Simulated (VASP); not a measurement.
The system is GaAs.

```
CELL_PARAMETERS angstrom
0.00000 2.82650 2.82650
2.82650 0.00000 2.82650
2.82650 2.82650 0.00000
ATOMIC_POSITIONS crystal
Ga 0.00000 0.00000 0.00000
As 0.25531 0.25531 0.25531
```

- Program: VASP 6.6.1
- Task: relaxation of the atoms
- Functional: HSE06
- Potentials or basis: VASP PAW PBE potentials, release 64 (Ga_d, As)
- Cutoff: 450 eV
- k mesh: 2 × 2 × 2
- Occupations: fermi-dirac, width 0.1 eV
- Spin: no spin polarisation

At the start: pressure 6.5 GPa; volume 22.58 Å³/atom.

Question: Where does the relaxation end?

Answer: Over 3 steps the energy falls by 6.8 meV/atom at a fixed cell; space group F-43m (No. 216, to 0.1 Å) before and after.

The path:
```csv
step,energy change (eV),largest force (eV/Å),pressure (GPa)
1,0.0000,0.5069,6.53
2,-0.0136,0.0331,6.43
3,-0.0136,0.0001,6.44
```

Final structure:
```
Ga As
1.0
     0.00000    2.82650    2.82650
     2.82650    0.00000    2.82650
     2.82650    2.82650    0.00000
Ga As
1 1
Direct
  0.00265 0.00265 0.00265
  0.25265 0.25265 0.25265
```

Caveat: the k points lie up to 0.96 Å⁻¹ apart, too coarse for converged energies, forces and pressures; the PAW data sets were made with another functional, which shifts forces and pressure a little.

Time and hardware: the HSE06 relaxation behind this (2 atoms in its input) needed 2.2 min of wall time on one MPI rank of Intel Xeon 8481C. Command: `mpirun -np 1 vasp_std > vasp.out`. The host was shared with other jobs, which can slow a run.
